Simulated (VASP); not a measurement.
Input of a VASP 6.6.1 run:

INCAR

```
PREC     = Accurate       # precision mode
ENCUT    = 500            # plane-wave cutoff, eV
EDIFF    = 1E-6           # SCF threshold, eV
ISMEAR   = -1             # smearing method
SIGMA    = 0.05           # smearing width, eV
LREAL    = False          # projectors in reciprocal space
LASPH    = True           # aspherical terms in the spheres
NELM     = 120            # most SCF steps
ALGO     = Normal         # electronic algorithm
ISIF     = 2              # what is computed and relaxed
LWAVE    = False          # write WAVECAR
LCHARG   = True           # write CHGCAR
LELF     = True           # ELF
LVHAR    = True         
NBANDS   = 36             # bands
GGA_COMPAT= False
```

Contents of KPOINTS:

```
Automatic mesh
0
Gamma
  5 5 2
```

The input POSCAR:

```
HgTe
1.0
    4.7019944000      0.0000000000      0.0000000000
   -2.3509972000      4.0720473000      0.0000000000
    0.0000000000      0.0000000000     10.4231900000
Hg Te
3 3
Direct
    0.3161400000      0.3161400000      0.0000000000
    0.0000000000      0.6838600000      0.6666666667
    0.6838600000      0.0000000000      0.3333333333
    0.4855700000      0.4855700000      0.5000000000
    0.0000000000      0.5144300000      0.1666666667
    0.5144300000      0.0000000000      0.8333333333
```

Potentials or basis: VASP PAW LDA potentials, release 64 (Hg, Te).

The run is started by

```sh
$ cat potpaw_LDA.64/Hg/POTCAR potpaw_LDA.64/Te/POTCAR > POTCAR
$ mpirun -np 1 vasp_std > vasp.out
```

Problem. Predict the largest force.

Solution. 0.185 eV/Å.

Problem. Predict the pressure.

Solution. -3.5 GPa.

Stress tensor (GPa, compression positive):
```
-3.45  0.00  0.00
 0.00 -3.45  0.00
 0.00  0.00 -3.72
```

Caveat: the cell stands under tension.

The LDA single point behind this (6 atoms in its input) took 59 s of wall time on one MPI rank of Intel Xeon 8481C. The host was shared with other jobs, which can slow a run.
